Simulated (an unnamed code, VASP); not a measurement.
In4Bi3Sb: VASP beside the unnamed code

```
Sb In Bi
1.0
     4.75199    0.00000    0.00000
     0.00000    4.75199    0.00000
     0.00000    0.00000   13.36137
Sb In Bi
1 4 3
Cartesian
  0.0000 0.0000 0.0000
  0.0000 2.3760 11.7600
  2.3760 0.0000 8.3759
  0.0000 2.3760 4.9855
  2.3760 0.0000 1.6014
  2.3760 2.3760 10.0675
  0.0000 0.0000 6.6807
  2.3760 2.3760 3.2939
```

Alike in both runs: task single point; functional r2SCAN; k mesh 6 × 6 × 2; occupations fermi-dirac, width 0.02 eV; no spin polarisation.

|  | VASP | unnamed code |
| --- | --- | --- |
| version | VASP 6.6.1 | unnamed code |
| potentials or method | VASP PAW PBE potentials, release 64 (Sb, In_d, Bi_d) | plane waves, PAW |
| plane-wave cutoff (eV) | 520 | 500 |
| valence electrons in the cell | 102 | 112 |

```csv
,VASP,unnamed code,unnamed code less VASP
pressure (GPa),-0.1,0.0,+0.07
```

VASP's potentials were made for PBE, not for r2SCAN. VASP's potentials hold 102 valence electrons a cell and the unnamed code's 112, so a difference there can come from the potentials and not from the codes.

Neither program's run includes spin-orbit coupling.

Time and hardware:

|  | VASP | unnamed code |
| --- | --- | --- |
| wall time | not given | 30 s |
| run on | 1 core | 2 threads |
| processor | Intel Xeon 8259CL | AMD EPYC 7R13 (Zen 3) |
| launch command | `mpirun -np 1 vasp_std > vasp.out` | `dft run input.yaml --threads 2 --pin off --max-ram 29491MiB --backend cpu --events-out ev --progress --plain --runs-dir out` |

Each time is that of a single run on a shared host, so it is rough. A run may also have computed things that aren't shown. The unnamed code was a development build.
